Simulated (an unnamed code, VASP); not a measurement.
**Ti: VASP beside the unnamed code**

Contents of INCAR:

```
SYSTEM = Ti
PREC = Accurate ; ENCUT = 500
EDIFF = 1E-6 ; ISMEAR = 0
SIGMA = 0.1 ; LREAL = .False.
LASPH = .True. ; NELM = 120
ALGO = Normal ; ISIF = 2
LWAVE = .False. ; LCHARG = .True.
GGA = PS ; LELF = .True.
LVHAR = .True. ; NBANDS = 12
GGA_COMPAT = .False.
```

Contents of KPOINTS:

```
Automatic mesh
0
Gamma
  18 18 18
  0 0 0
```

File POSCAR:

```
Ti
1.0
    0.0000000000      2.0278928326      2.0278928326
    2.0278928326      0.0000000000      2.0278928326
    2.0278928326      2.0278928326      0.0000000000
Ti
1
Direct
    0.0000000000      0.0000000000      0.0000000000
```

Input for the unnamed code:

```yaml
crystal:
  lattice:
    - [0.0, 2.0278928326, 2.0278928326]
    - [2.0278928326, 0.0, 2.0278928326]
    - [2.0278928326, 2.0278928326, 0.0]
  atoms:
    - { symbol: Ti, position: [0.0, 0.0, 0.0] }
basis:
  ecutwfc: 420
  xc_grid: 1
kpoints:
  mp_grid: { grid: [18, 18, 18] }
hamiltonian:
  xc: pbesol
scf:
  occupations: { method: gaussian, width: 0.1 }
output:
  forces: true
  eigenvalues: true
  stress: true
```

Alike in both runs: task single point; functional PBEsol; k mesh 18 × 18 × 18; occupations gaussian, width 0.1 eV; no spin polarisation.

```csv
,VASP,unnamed code
version,VASP 6.6.1,unnamed code
potentials or method,"VASP PAW PBE potentials, release 64 (Ti_sv)","scalar-relativistic, plane waves, PAW"
plane-wave cutoff (eV),500,420
valence electrons in the cell,12,12
```

|  | VASP | unnamed code | unnamed code less VASP |
| --- | --- | --- | --- |
| gap on the k mesh at the Fermi level (eV) | none | none | - |
| pressure (GPa) | -0.3 | 0.0 | +0.32 |

VASP's potentials were made for PBE, not for PBEsol. A gap of «none» marks a metal or a gap that the smearing closes. With one functional, cell and mesh, what is left measures potentials, basis and numerics.

Time and hardware:

- unnamed code: 1.4 s of wall time on 1 thread of an Intel Xeon Platinum 8488C (Sapphire Rapids), started by `dft run input.yaml --threads 1 --pin off --max-ram 2560MiB --backend cpu --events-out ev --progress --plain --runs-dir out`.

Each time is that of a single run on a shared host, so it is rough. A run may also have computed things that aren't shown. The unnamed code was a development build. These times show the scale of the cost.
